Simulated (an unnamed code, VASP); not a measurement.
# InP in VASP and in the unnamed code

File INCAR:

```
SYSTEM = InP
PREC = Accurate
ENCUT = 500
EDIFF = 1E-6
ISMEAR = 0
SIGMA = 0.1
LREAL = .FALSE.
LASPH = .TRUE.
NELM = 120
ALGO = Normal
ISIF = 2
LWAVE = .FALSE.
LCHARG = .TRUE.
GGA = CA
LELF = .TRUE.
LVHAR = .TRUE.
NBANDS = 16
GGA_COMPAT = .FALSE.
```

KPOINTS

```
Automatic mesh
0
G
  6 6 6
  0 0 0
```

File POSCAR:

```
InP
1.0
    0.0000000000      2.9450000000      2.9450000000
    2.9450000000      0.0000000000      2.9450000000
    2.9450000000      2.9450000000      0.0000000000
In P
1 1
Direct
    0.0000000000      0.0000000000      0.0000000000
    0.2500000000      0.2500000000      0.2500000000
```

Input for the unnamed code:

```yaml
crystal:
  lattice:
    - [0.0, 2.945, 2.945]
    - [2.945, 0.0, 2.945]
    - [2.945, 2.945, 0.0]
  atoms:
    - { symbol: In, position: [0.0, 0.0, 0.0] }
    - { symbol: P, position: [0.25, 0.25, 0.25] }
basis:
  ecutwfc: 420
kpoints:
  mp_grid: { grid: [6, 6, 6] }
hamiltonian:
  xc: lda
  pseudopotentials: { kind: paw, paw: { folder: soft_1 } }
scf:
  occupations: { method: gaussian, width: 0.1 }
output:
  forces: true
  stress: true
  eigenvalues: true
```

Alike in both runs: task single point; functional LDA; k mesh 6 × 6 × 6; occupations gaussian, width 0.1 eV; no spin polarisation.

```csv
,VASP,unnamed code
version,VASP 6.6.1,unnamed code
potentials or method,"VASP PAW LDA potentials, release 64 (In_d, P), cutoff 500 eV","scalar-relativistic, plane waves, PAW"
valence electrons in the cell,18,18
```

|  | VASP | unnamed code | unnamed code less VASP |
| --- | --- | --- | --- |
| gap on the k mesh at the Fermi level (eV) | 0.43 | 0.40 | -0.031 |
| least direct gap on the mesh (eV) | 0.43 | 0.40 | -0.031 |
| pressure (GPa) | -2.1 | -2.2 | -0.02 |

LDA's correlation is that of Perdew and Zunger in VASP and of Perdew and Wang (1992) in the unnamed code.

Run times:

- unnamed code: 0.3 s of wall time on 4 threads of an Intel Xeon 6975P-C (Granite Rapids), started by `dft run input.yaml --threads 4 --pin off --max-ram 10240MiB --backend cpu --events-out ev --progress --plain --runs-dir out`.

Each run was timed once on a host shared with other jobs, which can slow it. A run may also have computed things that aren't shown. The unnamed code was a development build.
